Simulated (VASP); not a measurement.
A run of VASP 6.6.1:

Contents of INCAR:

```
ALGO = Normal
EDIFF = 1E-6
ENCUT = 500
GGA = PE
GGA_COMPAT = False
ISIF = 2
ISMEAR = 0
LASPH = True
LCHARG = True
LELF = True
LREAL = False
LVHAR = True
LWAVE = False
NBANDS = 31
NELM = 120
PREC = Accurate
SIGMA = 0.2
```

Contents of KPOINTS:

```
k-points
0
Gamma
  5 5 2
```

File POSCAR:

```
Na2Hf2Cd
1.0
    4.9292110539      0.0000000038      0.0000000000
   -2.4646055303      4.2688219914      0.0000000000
    0.0000000000      0.0000000000     10.8179226379
Na Hf Cd
2 2 1
Direct
    0.0000000000      0.0000000000      0.6922696583
    0.0000000000      0.0000000000      0.3077303417
    0.3333333333      0.6666666667      0.5000000000
    0.6666666667      0.3333333333      0.5000000000
    0.0000000000      0.0000000000      0.0000000000
```

Potentials or basis: VASP PAW PBE potentials, release 64 (Na_pv, Hf_pv, Cd).

Run with:

```bash
$ cat potpaw_PBE.64/Na_pv/POTCAR potpaw_PBE.64/Hf_pv/POTCAR potpaw_PBE.64/Cd/POTCAR > POTCAR
$ mpirun -np 1 vasp_std > vasp.out
```

Hardware: 1 thread of Intel Xeon 8481C (shared host).

Question: Estimate the wall time of this run.

Answer: Run time: 84 s on 1 thread of Intel Xeon 8481C (shared host), peak memory 0.34 GiB. Counts: scf iterations 16, k points 10.
